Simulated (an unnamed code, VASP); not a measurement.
## Ga3AsN2: VASP beside the unnamed code

```
Ga As N
1.0
     3.61347    0.00000    0.00000
    -1.80674    3.12936    0.00000
     0.00000    0.00000    8.85117
Ga As N
3 1 2
Direct
  0.00000 0.00000 0.00000
  0.66667 0.33333 0.66667
  0.33333 0.66667 0.33333
  0.66667 0.33333 0.41667
  0.00000 0.00000 0.75000
  0.33333 0.66667 0.08333
```

Alike in both runs: task single point; functional PBE; k mesh 6 × 6 × 2; occupations gaussian, width 0.1 eV; no spin polarisation.

|  | VASP | unnamed code |
| --- | --- | --- |
| version | VASP 6.6.1 | unnamed code |
| potentials or method | VASP PAW PBE potentials, release 64 (Ga_d, As, N) | scalar-relativistic, plane waves, PAW |
| plane-wave cutoff (eV) | 520 | 420 |
| valence electrons in the cell | 54 | 64 |

The unnamed code gave:

```
gap on the k mesh at the Fermi level (eV)                     : none
pressure (GPa)                                                : -2.3
traceless stress, the component that is largest in VASP (GPa) : -1.04
rms of the force components (eV/Å)                            : 1.488
```

Task: Which values does VASP return?

Result: gap on the k mesh at the Fermi level (eV): none; pressure (GPa): -2.1; traceless stress, the component that is largest in VASP (GPa): -1.05; rms of the force components (eV/Å): 1.494.

Atom by atom the forces differ by 0.007 eV/Å (rms over components). A gap of «none» marks a metal or a gap that the smearing closes. The functional is the same, so the differences come from potentials, cutoffs and numerics. VASP's potentials hold 54 valence electrons a cell and the unnamed code's 64, so a difference there can come from the potentials and not from the codes.

Time and hardware:

- unnamed code: 11 s of wall time on 1 thread of an Intel Xeon at 2.5 GHz (Skylake/Cascade Lake), started by `dft run input.yaml --threads 1 --pin off --max-ram 2560MiB --backend cpu --events-out ev --progress --plain --runs-dir out`.

Each time is that of a single run on a host shared with other jobs, which can slow it. A time includes anything else that the run computed. The unnamed code was a development build.
